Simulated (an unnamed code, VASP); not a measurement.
## Two plane-wave programs on BeAg

The input INCAR:

```
SYSTEM = BeAg
PREC = Accurate
ENCUT = 600
EDIFF = 1E-6
ISMEAR = 0
SIGMA = 0.1
LREAL = .False.
LASPH = .True.
NELM = 60
ALGO = Normal
ISIF = 3
LWAVE = .False.
LCHARG = .False.
GGA = PE
IBRION = 2
NSW = 90
EDIFFG = -0.04
```

File KPOINTS:

```
Automatic mesh
0
Gamma
  6 6 6
  0 0 0
```

Contents of POSCAR:

```
BeAg
1.0
    0.0000000000      2.4745641246      2.4745641246
    2.4745641246      0.0000000000      2.4745641246
    2.4745641246      2.4745641246      0.0000000000
Be Ag
1 1
Direct
    0.0000000000      0.0000000000      0.0000000000
    0.7500000000      0.7500000000      0.7500000000
```

Input for the unnamed code:

```yaml
crystal:
  lattice:
    - [0.0, 2.4745641246, 2.4745641246]
    - [2.4745641246, 0.0, 2.4745641246]
    - [2.4745641246, 2.4745641246, 0.0]
  atoms:
    - { symbol: Be, position: [0.0, 0.0, 0.0] }
    - { symbol: Ag, position: [0.75, 0.75, 0.75] }
basis:
  ecutwfc: 420
kpoints:
  mp_grid: { grid: [6, 6, 6] }
hamiltonian:
  xc: pbe
scf:
  occupations: { method: gaussian, width: 0.1 }
  lower_state_search: "off"
output:
  forces: true
  stress: true
  eigenvalues: true
relax:
  adjacent_minimum: "off"
  f_tol: 0.04
  max_steps: 70
  cell: { stress_tol: 0.4 }
```

Alike in both runs: task relaxation of cell and atoms; functional PBE; k mesh 6 × 6 × 6; occupations gaussian, width 0.1 eV; no spin polarisation.

|  | VASP | unnamed code |
| --- | --- | --- |
| version | VASP 6.6.1 | unnamed code |
| potentials or method | VASP PAW PBE potentials, release 64 (Be, Ag), cutoff 600 eV | scalar-relativistic, plane waves, PAW |
| valence electrons in the cell | 13 | 21 |

The unnamed code gave:

| Item | Value |
| --- | --- |
| gap on the k mesh at the Fermi level, each at its own relaxed structure (eV) | none |
| relaxed volume (Å³/atom) | 18.66 |
| relaxed length of the cell vector where the two differ most in proportion (Å) | 3.751 |

Estimate VASP's values.

gap on the k mesh at the Fermi level, each at its own relaxed structure (eV): none; relaxed volume (Å³/atom): 18.79; relaxed length of the cell vector where the two differ most in proportion (Å): 3.760.

A gap of «none» marks a metal or a gap that the smearing closes. VASP's potentials hold 13 valence electrons a cell and the unnamed code's 21, so a difference there can come from the potentials and not from the codes.

The k mesh is coarse, so the values compare programs but aren't converged. Noted on VASP's run: the volume moved by over 15 %.

How long it took:

|  | unnamed code | VASP |
| --- | --- | --- |
| wall time | 3.5 s | not given |
| run on | 1 thread | 1 core |
| processor | Intel Xeon 6975P-C (Granite Rapids) | Intel Xeon 8259CL |
| launch command | `dft run input.yaml --threads 1 --pin off --max-ram 2560MiB --backend cpu --events-out ev --progress --plain --runs-dir out` | `mpirun -np 1 vasp_std > vasp.out` |

Each time is that of a single run on a host shared with other jobs, which can slow it. The unnamed code's time covers its whole relaxation, of 5 steps. The unnamed code was a development build. These times show the scale of the cost.
